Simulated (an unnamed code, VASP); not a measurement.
**ZnSe: VASP beside the unnamed code**

```
Zn Se
1.0
     4.06490    0.00000    0.00000
    -2.03245    3.52030    0.00000
     0.00000    0.00000   28.00000
Zn Se
1 1
Direct
  0.33333 0.66667 0.50462
  0.66667 0.33333 0.49538
```

Alike in both runs: functional PBE; dispersion D3(BJ); k mesh 9 × 9 × 1; occupations gaussian, width 0.02 eV; no spin polarisation.

The unnamed code relaxed the structure, and its values are those at the end. VASP's run is a single point on that final structure, the one shown.

```csv
,VASP,unnamed code
version,VASP 6.6.1,unnamed code
potentials or method,"VASP PAW PBE potentials, release 64 (Zn, Se), cutoff 400 eV","scalar-relativistic, plane waves, PAW"
valence electrons in the cell,18,28
```

```csv
,VASP,unnamed code,unnamed code less VASP
gap on the k mesh at the Fermi level (eV),1.88,1.88,+0.001
least direct gap on the mesh (eV),1.88,1.88,+0.001
rms of the force components (eV/Å),0.005,0.000,-0.0042
```

VASP's potentials hold 18 valence electrons a cell and the unnamed code's 28, so a difference there can come from the potentials and not from the codes.
